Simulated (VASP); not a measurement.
Write the native input for VASP 6.6.1 that does the following.

```
Task                   : single point
Functional             : LDA
Potentials or basis    : VASP PAW LDA potentials, release 64 (B, As)
Cutoff                 : 500 eV
k mesh                 : 15 × 15 × 15
Occupations            : fermi-dirac, width 0.05 eV
Spin                   : no spin polarisation
Dipole correction      : no
Further INCAR settings : ALGO = Normal; EDIFF = 1e-06; NBANDS = 11
```

The structure of BAs (zincblende type) lies in POSCAR:

```
BAs
1.0
    0.0000000000      2.0391998371      2.0391998371
    2.0391998371      0.0000000000      2.0391998371
    2.0391998371      2.0391998371      0.0000000000
B As
1 1
Direct
    0.0000000000      0.0000000000      0.0000000000
    0.2500000000      0.2500000000      0.2500000000
```

These files were run (other wordings do the same):

INCAR

```
PREC = Accurate
ENCUT = 500
EDIFF = 1E-6
ISMEAR = -1
SIGMA = 0.05
LREAL = F
LASPH = T
NELM = 120
ALGO = Normal
ISIF = 2
LWAVE = F
LCHARG = F
NBANDS = 11
GGA_COMPAT = F
```

KPOINTS

```
regular mesh
0
Gamma
  15 15 15
```

Potentials or basis: VASP PAW LDA potentials, release 64 (B, As).

Command:

```bash
$ cat potpaw_LDA.64/B/POTCAR potpaw_LDA.64/As/POTCAR > POTCAR
$ mpirun -np 1 vasp_std > vasp.out
```

It gave:

```json
{"Pressure": "163.5 GPa", "Band gap on the k mesh": "0.69 eV (least direct gap 4.13 eV)"}
```

Caveat: the cell stands under pressure; semilocal functionals underestimate gaps, and a narrow one can read as zero; an odd mesh through Γ misses points on the zone boundary, where band edges can lie.

Run time: 10 s on 1 thread of Intel Xeon 8481C (shared host), peak memory 0.14 GiB.
